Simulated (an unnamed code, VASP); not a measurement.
Two plane-wave programs on Co

Contents of INCAR:

```
SYSTEM = Co
PREC = Accurate ; ENCUT = 520
EDIFF = 1E-7 ; ISMEAR = -1
SIGMA = 0.05 ; LREAL = .FALSE.
LASPH = .TRUE. ; NELM = 150
ALGO = Normal ; ISIF = 2
LWAVE = .FALSE. ; LCHARG = .FALSE.
ISPIN = 2 ; MAGMOM = 1.558 1.558
LORBIT = 11 ; LMAXMIX = 4
GGA = CA ; NBANDS = 20
```

KPOINTS

```
Automatic mesh
0
G
  24 24 13
  0 0 0
```

Contents of POSCAR:

```
Co
1.0
    2.3608436544      0.0000000000      0.0000000000
   -1.1804218272      2.0445505791      0.0000000000
    0.0000000000      0.0000000000      3.8155127781
Co
2
Direct
    0.3333333333      0.6666666667      0.2500000000
    0.6666666667      0.3333333333      0.7500000000
```

Input for the unnamed code:

```yaml
crystal:
  lattice:
    - [2.360843654, 0.0, 0.0]
    - [-1.180421827, 2.0445505787, 0.0]
    - [0.0, 0.0, 3.8155127774]
  atoms:
    - { symbol: Co, position: [0.3333333333, 0.6666666667, 0.25], spin: 1.558 }
    - { symbol: Co, position: [0.6666666667, 0.3333333333, 0.75], spin: 1.558 }
hamiltonian:
  xc: lda
  pseudopotentials:
    kind: paw
    paw:
      Co: "pseudopotentials/Co.paw"
basis:
  ecutwfc: 420
  fft_grid_basis: typed
kpoints:
  mp_grid: { grid: [24, 24, 13], shift: [0, 0, 0] }
magnetization:
  spin_polarized: true
scf:
  occupations: { method: fermi_dirac, width: 0.05 }
output:
  stress: true
```

Alike in both runs: task single point; functional LDA; k mesh 24 × 24 × 13; occupations fermi-dirac, width 0.05 eV; collinear spin.

```csv
,VASP,unnamed code
version,VASP 6.6.1,unnamed code
potentials or method,"VASP PAW LDA potentials, release 64 (Co)","plane waves (420 eV) with PAW, scalar-relativistic"
plane-wave cutoff (eV),520,420
valence electrons in the cell,18,34
```

VASP gave:

| Property | Result |
| --- | --- |
| pressure (GPa) | 24.1 |
| traceless stress, the component that is largest in VASP (GPa) | -0.91 |
| net moment per atom (μB) | 1.31 |
| size of the moment on the site where the two differ most (μB) | 1.29 |

Problem. Which values does the unnamed code return?

Solution. Pressure (GPa): 27.0; traceless stress, the component that is largest in VASP (GPa): -0.82; net moment per atom (μB): 1.40; size of the moment on the site where the two differ most (μB): 1.44.

The unnamed code warns that its potentials were made for another functional, while VASP's fit it. LDA's correlation is that of Perdew and Zunger in VASP and of Perdew and Wang (1992) in the unnamed code. Site moments also hang on the region over which each program counts them. VASP's potentials hold 18 valence electrons a cell and the unnamed code's 34, so a difference there can come from the potentials and not from the codes.
